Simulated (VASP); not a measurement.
Input of a VASP 6.6.1 run:

The input POSCAR:

```
InAs
1.0
    0.0127971481      3.0179864341      3.0179864341
    3.0501427887     -0.0064599095      3.0372434918
    3.0501427887      3.0372434918     -0.0064599095
In As
1 1
Direct
    0.0014360623     -0.0007101371     -0.0007101371
    0.2485639377      0.2507101371      0.2507101371
```

File INCAR.step1:

```
ALGO = Normal
EDIFF = 1E-5
ENCUT = 550
GGA = PE
GGA_COMPAT = F
ISMEAR = 0
LASPH = T
LCHARG = F
LREAL = F
LWAVE = T
NBANDS = 16
NELM = 120
PREC = Accurate
SIGMA = 0.01
```

INCAR.step2

```
ALGO = Normal
EDIFF = 1E-6
ENCUT = 550
GGA_COMPAT = F
ISIF = 2
ISMEAR = 0
ISTART = 1
IVDW = 12
LASPH = T
LCHARG = F
LMIXTAU = T
LREAL = F
LWAVE = F
METAGGA = R2SCAN
NBANDS = 16
NELM = 120
PREC = Accurate
SIGMA = 0.01
VDW_A1 = 0.49484001
VDW_A2 = 5.73083694
VDW_S6 = 1.0
VDW_S8 = 0.78981345
```

The input KPOINTS:

```
k-points
0
Gamma
  6 6 6
```

Potentials or basis: VASP PAW PBE potentials, release 64 (In_d, As).

The run is started by

```bash
$ cat potpaw_PBE.64/In_d/POTCAR potpaw_PBE.64/As/POTCAR > POTCAR
$ cp INCAR.step1 INCAR
$ mpirun -np 1 vasp_std > vasp.out
$ cp INCAR.step2 INCAR
$ mpirun -np 1 vasp_std > vasp.out
```

Question: What does it give for the band gap on the k mesh?

Answer: 0.14 eV.

Question: What does it give for the dispersion energy per atom?

Answer: -0.152 eV.

Question: Estimate the pressure.

Answer: 0.3 GPa.

Stress tensor (GPa, compression positive):
```
 0.14 -0.16 -0.16
-0.16  0.31  0.33
-0.16  0.33  0.31
```

Caveat: semilocal functionals underestimate gaps, and a narrow one can read as zero; the PAW data sets were made with another functional, which shifts forces and pressure a little; spin-orbit coupling is left out, which moves the levels of the heavy elements.

Timing: the r2SCAN+D3(BJ) single point behind this (2 atoms in its input) took 4.2 min of wall time on one MPI rank of Intel Xeon (Emerald Rapids). The host was shared with other jobs.
